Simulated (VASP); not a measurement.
# WSO in VASP: notebook

Aim: see how the results for WSO move with the level of theory and the settings. Levels: LDA, PBEsol, PBE. Tasks: single point.

Everything below comes from runs of VASP 6.6.1. Logs are shortened: lines on timing, memory, paths and dates and some standing lists are left out, and cuts for length are marked.

**1. The cell of the first run**

The cell holds a slab with vacuum, 3 atoms: a = 2.954 Å, b = 2.954 Å, c = 30.212 Å, α = 90.00°, β = 90.00°, γ = 120.00°.

**2. Single point, LDA**

INCAR

```
PREC = Accurate
ENCUT = 520
EDIFF = 1E-7
ISMEAR = -1
SIGMA = 0.02
LREAL = F
LASPH = T
NELM = 80
ALGO = Normal
ISIF = 2
LWAVE = F
LCHARG = F
LDIPOL = T
IDIPOL = 3
DIPOL = 0.5 0.5 0.298
NBANDS = 20
```

KPOINTS

```
regular mesh
0
Gamma
  12 12 1
```

POSCAR

```
WSO
1.0
    2.9543215016      0.0000000000      0.0000000000
   -1.4771607508      2.5585174714      0.0000000000
    0.0000000000      0.0000000000     30.2124244000
W O S
1 1 1
Direct
    0.3333333333      0.6666666667      0.3031895464
    0.6666666667      0.3333333333      0.3410455348
    0.6666666667      0.3333333333      0.2494369936
```

Potentials or basis: VASP PAW LDA potentials, release 64 (W_sv, O, S).

Command:

```bash
cat potpaw_LDA.64/W_sv/POTCAR potpaw_LDA.64/O/POTCAR potpaw_LDA.64/S/POTCAR > POTCAR
mpirun -np 1 vasp_std > vasp.out
```

OUTCAR:

```text
PREC = Accurate
   ENCUT = 520
   EDIFF = 1E-7
   ISMEAR = -1
   LREAL = F
   LASPH = T
   NELM = 80
   ISIF = 2

 ion  position               nearest neighbor table
   1  0.333  0.667  0.303-   2 2.05   2 2.05   2 2.05   3 2.36   3 2.36   3 2.36
   2  0.667  0.333  0.341-   1 2.05   1 2.05   1 2.05
   3  0.667  0.333  0.249-   1 2.36   1 2.36   1 2.36

  LATTYP: Found a hexagonal cell.
 ALAT       =     2.9543215016
 C/A-ratio  =    10.2265188077

  Lattice vectors:

 A1 = (   2.9543215016,   0.0000000000,   0.0000000000)
 A2 = (  -1.4771607508,   2.5585174714,   0.0000000000)
 A3 = (   0.0000000000,   0.0000000000,  30.2124244000)

Analysis of symmetry for initial positions (statically):
=====================================================================
 Subroutine PRICEL returns:
 Original cell was already a primitive cell.

 Routine SETGRP: Setting up the symmetry group for a
 hexagonal supercell.

 Subroutine GETGRP returns: Found  6 space group operations
 (whereof  6 operations were pure point group operations)
 out of a pool of 24 trial point group operations.

The static configuration has the point symmetry C_3v.

Analysis of symmetry for dynamics (positions and initial velocities):
=====================================================================
 Subroutine PRICEL returns:
 Original cell was already a primitive cell.

 Routine SETGRP: Setting up the symmetry group for a
 hexagonal supercell.

 Subroutine GETGRP returns: Found  6 space group operations
 (whereof  6 operations were pure point group operations)
 out of a pool of 24 trial point group operations.

The dynamic configuration has the point symmetry C_3v.

 Subroutine INISYM returns: Found  6 space group operations
 (whereof  6 operations are pure point group operations),
 and found     1 'primitive' translations

----------------------------------------------------------------------------------------

                                     Primitive cell

  volume of cell :     228.3661

  direct lattice vectors                    reciprocal lattice vectors
     2.954321502  0.000000000  0.000000000     0.338487196  0.195425673  0.000000000
    -1.477160751  2.558517471  0.000000000     0.000000000  0.390851347  0.000000000
     0.000000000  0.000000000 30.212424400     0.000000000  0.000000000  0.033098966

  length of vectors
[... 78 lines left out ...]
   EDIFF  = 0.1E-06   stopping-criterion for ELM
   LREAL  =      F    real-space projection
   EDIFFG = 0.1E-05   stopping-criterion for IOM
   NSW    =      0    number of steps for IOM
   IBRION =     -1    ionic relax: 0-MD 1-quasi-New 2-CG
   NFREE  =      0    steps in history (QN), initial steepest desc. (CG)
   ISIF   =      2    stress and relaxation
   ISYM   =      2    0-nonsym 1-usesym 2-fastsym
   POTIM  = 0.5000    time-step for ionic-motion
   TEBEG  =    0.0;   TEEND  =   0.0 temperature during run
   PSTRESS=    0.0 pullay stress
   NELECT =      26.0000    total number of electrons
   NUPDOWN=      -1.0000    fix difference up-down
   EMIN   =  10.00;   EMAX   =-10.00  energy-range for DOS
   EFERMI =   0.00;   METHOD = LEGACY
   ISMEAR =    -1;   SIGMA  =   0.02  broadening in eV -4-tet -1-fermi 0-gaus
   EFERMI_NEDOS =   21; number of points for ismear=-14 and -15
   IALGO  =     38    algorithm
   IMIX   =      4    mixing-type and parameters
     AMIX     =   0.40;   BMIX     =  1.00
     AMIX_MAG =   1.60;   BMIX_MAG =  1.00
  volume/ion in A,a.u.               =      76.12       513.70
  Fermi-wavevector in a.u.,A,eV,Ry     =   0.793455  1.499412  8.565821  0.629570
  Thomas-Fermi vector in A             =   1.899393
   LORBIT       =      0    0 simple, 1 ext, 2 COOP (PROOUT), +10 PAW based schemes
   GGA     = CA    functional components
   LHFCALC =     F    Hartree Fock is set to
   AEXX    =    0.0000 exact exchange contribution
   IVDW    =     0    specifies the selected vdW correction
   LEPSILON=     F    determine dielectric tensor
   LRPA    =     F    only Hartree local field effects (RPA)
 non-spin polarized calculation
  energy-cutoff  :      520.00
  volume of cell :      228.37
 maximum number of plane-waves:      6259
 NGX is ok and might be reduce to    24
   NGX = 11   NGY = 11   NGZ =113

 number of electron      26.0000002 magnetization

 dipolmoment           0.000000      0.000000      0.071679 electrons x Angstroem

 Free energy of the ion-electron system (eV)
  ---------------------------------------------------
  ext. energy  EPLUGINS =         0.00000000
  ---------------------------------------------------
  free energy    TOTEN  =       -28.51519601 eV

  energy without entropy =      -28.51519601  energy(sigma->0) =      -28.51519601

 E-fermi :  -2.9428     XC(G=0):  -2.4881

 val. band max:       -3.4447027971   @ k =   0.0000   0.0000   0.0000
 cond. band min:      -1.7770520806   @ k =   0.3333   0.3333   0.0000
 fundamental gap:      1.6676507165
 Fermi energy:        -2.9427600551

 k-point     1 :       0.0000    0.0000    0.0000
  band No.  band energies     occupation
      1     -77.8194      2.00000
      2     -42.4426      2.00000
      3     -42.0098      2.00000
      4     -42.0098      2.00000
      5     -22.9265      2.00000
      6     -18.6258      2.00000
[... 426 lines left out ...]
     19       6.4185      0.00000
     20       7.8069      0.00000

------------------------ aborting loop because EDIFF is reached ----------------------------------------

 vacuum level on the upper side and lower side of the slab       (xc-potential included)         0.836        -0.851

  FORCE on cell =-STRESS in cart. coord.  units (eV):
  Direction    XX          YY          ZZ          XY          YZ          ZX
  --------------------------------------------------------------------------------------
  -------------------------------------------------------------------------------------
  Total        0.4386415      0.4386415      0.3097555     -0.0000000      0.0000000      0.0000000
  in kB        3.0774326      3.0774326      2.1731907     -0.0000000      0.0000000      0.0000000
  external PRESSURE =       2.7760186 kB  Pullay stress =       0.0000000 kB

 VOLUME and BASIS-vectors are now :
 -----------------------------------------------------------------------------
  energy-cutoff  :      520.00
  volume of cell :      228.37
      direct lattice vectors                 reciprocal lattice vectors
     2.954321502  0.000000000  0.000000000     0.338487196  0.195425673  0.000000000
    -1.477160751  2.558517471  0.000000000     0.000000000  0.390851347  0.000000000
     0.000000000  0.000000000 30.212424400     0.000000000  0.000000000  0.033098966

 POSITION                                       TOTAL-FORCE (eV/Angst)
 -----------------------------------------------------------------------------------
     -0.00000      1.70568      9.16009         0.000000     -0.000000     -0.167759
      1.47716      0.85284     10.30381         0.000000      0.000000      0.224590
      1.47716      0.85284      7.53610        -0.000000     -0.000000     -0.056831
 -----------------------------------------------------------------------------------
    total drift:                               -0.000000      0.000000     -0.000126

  FREE ENERGIE OF THE ION-ELECTRON SYSTEM (eV)
  ---------------------------------------------------
  free  energy   TOTEN  =       -28.5151960054 eV

  energy  without entropy=      -28.5151960054  energy(sigma->0) =      -28.51519601

 vacuum level on the upper side and lower side of the slab         3.278         1.561
```

OSZICAR:

```text
N       E                     dE             d eps       ncg     rms          rms(c)
DAV:   1     0.207100794701E+03    0.20710E+03   -0.13279E+04   928   0.101E+03
DAV:   2    -0.990495526579E+01   -0.21701E+03   -0.20915E+03  1016   0.249E+02
DAV:   3    -0.310518721353E+02   -0.21147E+02   -0.21022E+02  1020   0.811E+01
[... 18 lines left out ...]
DAV:  22    -0.285151938769E+02   -0.13876E-05   -0.41330E-08   808   0.922E-04    0.145E-04
DAV:  23    -0.285151953586E+02   -0.14817E-05   -0.42119E-08   696   0.486E-04    0.185E-04
DAV:  24    -0.285151956068E+02   -0.24823E-06   -0.22819E-09   668   0.171E-04    0.129E-04
DAV:  25    -0.285151959448E+02   -0.33794E-06   -0.57767E-09   652   0.227E-04    0.651E-05
DAV:  26    -0.285151960054E+02   -0.60674E-07   -0.32579E-11   584   0.811E-05
   1 F= -.28515196E+02 E0= -.28515196E+02  d E =-.930318E-13
```

Run time: 3.7 min. Hardware: 1 thread of Intel Xeon 8259CL, shared host; peak memory 0.35 GiB.

What came out:

- Free energy: -28.5152 eV
- Largest force: 0.225 eV/Å
- Band gap on the k mesh: 1.67 eV (least direct gap 2.49 eV)

Forces in eV/Å, atoms in the order of the input:
```
W    0.000  0.000 -0.168
O    0.000  0.000  0.225
S    0.000  0.000 -0.057
```

Caveat: spin-orbit coupling is left out, which moves the levels of the heavy elements.

**3. Single point, PBEsol**

This run uses another cell than the first one.

INCAR

```
ALGO = Normal ; DIPOL = 0.5 0.5 0.298
EDIFF = 1E-6 ; ENCUT = 520
GGA = PS ; IDIPOL = 3
ISIF = 2 ; ISMEAR = -1
LASPH = T ; LCHARG = T
LDIPOL = T ; LELF = T
LREAL = F ; LVACPOTAV = T
LVHAR = T ; LWAVE = F
NBANDS = 20 ; NELM = 60
PREC = Accurate ; SIGMA = 0.02
```

KPOINTS

```
k-points
0
Gamma
  12 12 1
```

POSCAR

```
WSO
1.0
    2.9715989163      0.0000000000      0.0000000000
   -1.4857994582      2.5734801514      0.0000000000
    0.0000000000      0.0000000000     30.2124244000
W O S
1 1 1
Direct
    0.3333333333      0.6666666667      0.3030908377
    0.6666666667      0.3333333333      0.3414183072
    0.6666666667      0.3333333333      0.2491629299
```

Potentials or basis: VASP PAW PBE potentials, release 64 (W_sv, O, S).

Command:

```bash
cat potpaw_PBE.64/W_sv/POTCAR potpaw_PBE.64/O/POTCAR potpaw_PBE.64/S/POTCAR > POTCAR
mpirun -np 1 vasp_std > vasp.out
```

Wall time 4.5 min (1 thread of Intel Xeon 8259CL, shared host); peak memory 0.41 GiB.

The run converged. Its results:

```yaml
Free_energy: -27.4216 eV
Largest_force: 0.161 eV/Å
Band_gap_on_the_k_mesh: 1.66 eV (least direct gap 2.45 eV)
```

Forces in eV/Å, atoms in the order of the input:
```
W    0.000  0.000 -0.133
O    0.000  0.000  0.161
S    0.000  0.000 -0.028
```

Levels at points of the mesh, in eV from the valence-band top:
```tsv
k point	band 9	band 10	band 11	band 12	band 13	band 14	band 15	band 16	band 17	band 18
(0.00, 0.00, 0.00)	-5.29	-3.60	-2.18	-2.18	0.00	2.45	2.45	3.02	3.02	3.89
(0.50, 0.00, 0.00)	-5.34	-5.23	-3.06	-2.27	-1.35	2.59	3.18	3.72	4.81	6.31
```

Caveat: the PAW data sets were made with another functional, which shifts forces and pressure a little; spin-orbit coupling is left out, which moves the levels of the heavy elements.

**4. Single point, PBE**

This run uses another cell than the first one.

INCAR

```
SYSTEM = WSO
ALGO = Normal
DIPOL = 0.5 0.5 0.298
EDIFF = 1E-6
ENCUT = 520
GGA = PE
IDIPOL = 3
ISIF = 2
ISMEAR = -1
LASPH = .True.
LCHARG = .False.
LDIPOL = .True.
LREAL = .False.
LWAVE = .False.
NBANDS = 20
NELM = 80
PREC = Accurate
SIGMA = 0.02
```

KPOINTS

```
k-points
0
Gamma
  12 12 1
  0 0 0
```

POSCAR

```
WSO
1.0
    2.9920703912      0.0000000000      0.0000000000
   -1.4960351956      2.5912089687      0.0000000000
    0.0000000000      0.0000000000     30.2124244000
W O S
1 1 1
Direct
    0.3333333333      0.6666666667      0.3030705986
    0.6666666667      0.3333333333      0.3412662347
    0.6666666667      0.3333333333      0.2493352415
```

Command:

```bash
cat potpaw_PBE.64/W_sv/POTCAR potpaw_PBE.64/O/POTCAR potpaw_PBE.64/S/POTCAR > POTCAR
mpirun -np 1 vasp_std > vasp.out
```

Wall time 3.9 min (1 thread of Intel Xeon 8259CL, shared host); peak memory 0.42 GiB.

Results (log left out):

```
Free energy            : -25.8347 eV
Largest force          : 0.523 eV/Å
Band gap on the k mesh : 1.54 eV (least direct gap 2.37 eV)
```

Forces on the atoms (eV/Å):
```
W    0.000  0.000 -0.153
O    0.000  0.000  0.523
S    0.000  0.000 -0.370
```

Levels at points of the mesh, in eV from the valence-band top:
| k point | band 9 | band 10 | band 11 | band 12 | band 13 | band 14 | band 15 | band 16 | band 17 | band 18 |
| --- | --- | --- | --- | --- | --- | --- | --- | --- | --- | --- |
| (0.00, 0.00, 0.00) | -5.32 | -3.56 | -2.29 | -2.29 | 0.00 | 2.37 | 2.37 | 2.90 | 2.90 | 3.77 |
| (0.50, 0.00, 0.00) | -5.31 | -5.24 | -3.07 | -2.39 | -1.37 | 2.54 | 3.02 | 3.60 | 4.69 | 6.22 |

Caveat: spin-orbit coupling is left out, which moves the levels of the heavy elements.

**5. Single point, LDA**

This run uses another cell than the first one.

INCAR

```
SYSTEM = WSO
PREC = Accurate
ENCUT = 520
EDIFF = 1E-7
ISMEAR = 0
SIGMA = 0.01
LREAL = .False.
LASPH = .True.
NELM = 100
ALGO = Normal
ISIF = 2
LWAVE = .False.
LCHARG = .True.
LDIPOL = .True.
IDIPOL = 3
DIPOL = 0.5 0.5 0.298
LELF = .True.
LVHAR = .True.
LVACPOTAV = .True.
NBANDS = 20
```

KPOINTS

```
regular mesh
0
Gamma
  12 12 1
  0 0 0
```

POSCAR is that of step 4.

Potentials or basis: VASP PAW LDA potentials, release 64 (W_sv, O, S).

Command:

```bash
cat potpaw_LDA.64/W_sv/POTCAR potpaw_LDA.64/O/POTCAR potpaw_LDA.64/S/POTCAR > POTCAR
mpirun -np 1 vasp_std > vasp.out
```

OUTCAR:

```text
SYSTEM = WSO
   PREC = Accurate
   ENCUT = 520
   EDIFF = 1E-7
   ISMEAR = 0
   LREAL = .False.
   LASPH = .True.
   NELM = 100
   ISIF = 2

 ion  position               nearest neighbor table
   1  0.333  0.667  0.303-   2 2.08   2 2.08   2 2.08   3 2.37   3 2.37   3 2.37
   2  0.667  0.333  0.341-   1 2.08   1 2.08   1 2.08
   3  0.667  0.333  0.249-   1 2.37   1 2.37   1 2.37

  LATTYP: Found a hexagonal cell.
 ALAT       =     2.9920703912
 C/A-ratio  =    10.0974978693

  Lattice vectors:

 A1 = (   2.9920703912,   0.0000000000,   0.0000000000)
 A2 = (  -1.4960351956,   2.5912089687,   0.0000000000)
 A3 = (   0.0000000000,   0.0000000000,  30.2124244000)

Analysis of symmetry for initial positions (statically):
=====================================================================
 Subroutine PRICEL returns:
 Original cell was already a primitive cell.

 Routine SETGRP: Setting up the symmetry group for a
 hexagonal supercell.

 Subroutine GETGRP returns: Found  6 space group operations
 (whereof  6 operations were pure point group operations)
 out of a pool of 24 trial point group operations.

The static configuration has the point symmetry C_3v.

[... 158 lines left out ...]

 E-fermi :  -3.3988     XC(G=0):  -2.4615

 val. band max:       -3.5007934782   @ k =   0.0000   0.0000   0.0000
 cond. band min:      -1.9954208063   @ k =   0.3333   0.3333   0.0000
 fundamental gap:      1.5053726719
 Fermi energy:        -3.3988266519

 k-point     1 :       0.0000    0.0000    0.0000
  band No.  band energies     occupation
      1     -77.9791      2.00000
      2     -42.5553      2.00000
      3     -42.1819      2.00000
      4     -42.1819      2.00000
      5     -22.8238      2.00000
      6     -18.5663      2.00000
[... 426 lines left out ...]
     19       6.0813      0.00000
     20       7.5324      0.00000

------------------------ aborting loop because EDIFF is reached ----------------------------------------

  FORCE on cell =-STRESS in cart. coord.  units (eV):
  Direction    XX          YY          ZZ          XY          YZ          ZX
  --------------------------------------------------------------------------------------
  -------------------------------------------------------------------------------------
  Total       -1.5918010     -1.5918010     -0.8285765     -0.0000000     -0.0000000      0.0000000
  in kB      -10.8877847    -10.8877847     -5.6673938     -0.0000000     -0.0000000      0.0000000
  external PRESSURE =      -9.1476544 kB  Pullay stress =       0.0000000 kB

 VOLUME and BASIS-vectors are now :
 -----------------------------------------------------------------------------
  energy-cutoff  :      520.00
  volume of cell :      234.24
      direct lattice vectors                 reciprocal lattice vectors
     2.992070391  0.000000000  0.000000000     0.334216736  0.192960122  0.000000000
    -1.496035196  2.591208969  0.000000000     0.000000000  0.385920245  0.000000000
     0.000000000  0.000000000 30.212424400     0.000000000  0.000000000  0.033098966

 POSITION                                       TOTAL-FORCE (eV/Angst)
 -----------------------------------------------------------------------------------
     -0.00000      1.72747      9.15650        -0.000000      0.000000      0.071174
      1.49604      0.86374     10.31048         0.000000     -0.000000     -0.326108
      1.49604      0.86374      7.53302         0.000000     -0.000000      0.254935
 -----------------------------------------------------------------------------------
    total drift:                               -0.000000      0.000000     -0.000004

  FREE ENERGIE OF THE ION-ELECTRON SYSTEM (eV)
  ---------------------------------------------------
  free  energy   TOTEN  =       -28.5007179324 eV

  energy  without entropy=      -28.5007179324  energy(sigma->0) =      -28.50071793

 vacuum level on the upper side and lower side of the slab         3.252         1.512
```

OSZICAR:

```text
N       E                     dE             d eps       ncg     rms          rms(c)
DAV:   1     0.205017649558E+03    0.20502E+03   -0.13310E+04   928   0.100E+03
DAV:   2    -0.107104090371E+02   -0.21573E+03   -0.20679E+03  1040   0.246E+02
DAV:   3    -0.311717467301E+02   -0.20461E+02   -0.20361E+02  1056   0.798E+01
[... 19 lines left out ...]
DAV:  23    -0.285007172391E+02   -0.12595E-05   -0.30613E-08   700   0.463E-04    0.178E-04
DAV:  24    -0.285007175932E+02   -0.35405E-06   -0.64781E-09   696   0.256E-04    0.631E-05
DAV:  25    -0.285007177524E+02   -0.15921E-06   -0.87118E-10   592   0.125E-04    0.843E-05
DAV:  26    -0.285007178929E+02   -0.14051E-06   -0.16377E-09   616   0.124E-04    0.198E-05
DAV:  27    -0.285007179324E+02   -0.39534E-07    0.45114E-11   552   0.645E-05
   1 F= -.28500718E+02 E0= -.28500718E+02  d E =-.274442E-49
```

It took 5 min on 1 thread of Intel Xeon 8259CL, shared host; peak memory 0.35 GiB.

What came out:

```
Free energy            : -28.5007 eV
Largest force          : 0.326 eV/Å
Band gap on the k mesh : 1.51 eV (least direct gap 2.33 eV)
```

Forces in eV/Å, atoms in the order of the input:
```
W    0.000  0.000  0.071
O    0.000  0.000 -0.326
S    0.000  0.000  0.255
```

Caveat: spin-orbit coupling is left out, which moves the levels of the heavy elements.

**6. Overview**

```csv
level,potentials or basis,cell,smearing,gap on the mesh (eV),largest force (eV/Å)
LDA,"VASP PAW LDA potentials, release 64 (W_sv, O, S)","a = 2.954, b = 2.954, c = 30.212 Å, angles 90.0, 90.0, 120.0°, 3 atoms, atomic positions A",fermi-dirac 0.02 eV,1.67,0.22
PBEsol,"VASP PAW PBE potentials, release 64 (W_sv, O, S)","a = 2.972, b = 2.972, c = 30.212 Å, angles 90.0, 90.0, 120.0°, 3 atoms, atomic positions B",fermi-dirac 0.02 eV,1.66,0.16
PBE,"VASP PAW PBE potentials, release 64 (W_sv, O, S)","a = 2.992, b = 2.992, c = 30.212 Å, angles 90.0, 90.0, 120.0°, 3 atoms, atomic positions C",fermi-dirac 0.02 eV,1.54,0.52
LDA,"VASP PAW LDA potentials, release 64 (W_sv, O, S)","a = 2.992, b = 2.992, c = 30.212 Å, angles 90.0, 90.0, 120.0°, 3 atoms, atomic positions C",gaussian 0.01 eV,1.51,0.33
```

Alike in all rows: task single point; no spin polarisation; k mesh 12 × 12 × 1; cutoff (eV) 520.

Caveats: spin-orbit coupling is left out, which moves the levels of the heavy elements; the PAW data sets were made with another functional, which shifts forces and pressure a little (at least some runs).

Total energies depend on the potentials used, so only differences within one code and one set of settings carry meaning.
